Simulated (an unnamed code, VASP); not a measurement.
# One calculation of Zr3S2, two programs

```
Zr S
1.0
     2.89078    1.66900    3.49452
    -2.89078    1.66900    3.49452
     0.00000   -3.33799    3.49452
Zr S
3 2
Direct
  0.16194 0.83806 0.50000
  0.50000 0.16194 0.83806
  0.83806 0.50000 0.16194
  0.33513 0.33513 0.33513
  0.66487 0.66487 0.66487
```

Alike in both runs: functional r2SCAN; k mesh 12 × 12 × 12; occupations gaussian, width 0.1 eV; no spin polarisation.

The unnamed code relaxed the structure, and its values are those at the end. VASP's run is a single point on that final structure, the one shown.

|  | VASP | unnamed code |
| --- | --- | --- |
| version | VASP 6.6.1 | unnamed code |
| potentials or method | VASP PAW PBE potentials, release 64 (Zr_sv, S) | scalar-relativistic, plane waves, PAW |
| plane-wave cutoff (eV) | 520 | 500 |
| valence electrons in the cell | 48 | 48 |

```csv
,VASP,unnamed code,unnamed code less VASP
gap on the k mesh at the Fermi level (eV),none,none,-
pressure (GPa),0.0,0.0,+0.01
rms of the force components (eV/Å),0.004,0.004,-0.0008
```

VASP's potentials were made for PBE, not for r2SCAN. A gap of «none» marks a metal or a gap that the smearing closes. The functional is the same, so the differences come from potentials, cutoffs and numerics.

How long it took:

|  | unnamed code | VASP |
| --- | --- | --- |
| wall time | 5.7 min | not given |
| run on | 1 thread | 1 core |
| processor | Intel Xeon Platinum 8488C (Sapphire Rapids) | virtual AMD Turin |
| launch command | `dft run input.yaml --threads 1 --pin off --max-ram 3072MiB --backend cpu --events-out ev --progress --plain --runs-dir out` | `mpirun -np 1 vasp_std > vasp.out` |

Each time is that of a single run on a host shared with other jobs, which can slow it. The unnamed code's time covers its whole relaxation, of 5 steps. The unnamed code was a development build. These times show the scale of the cost.
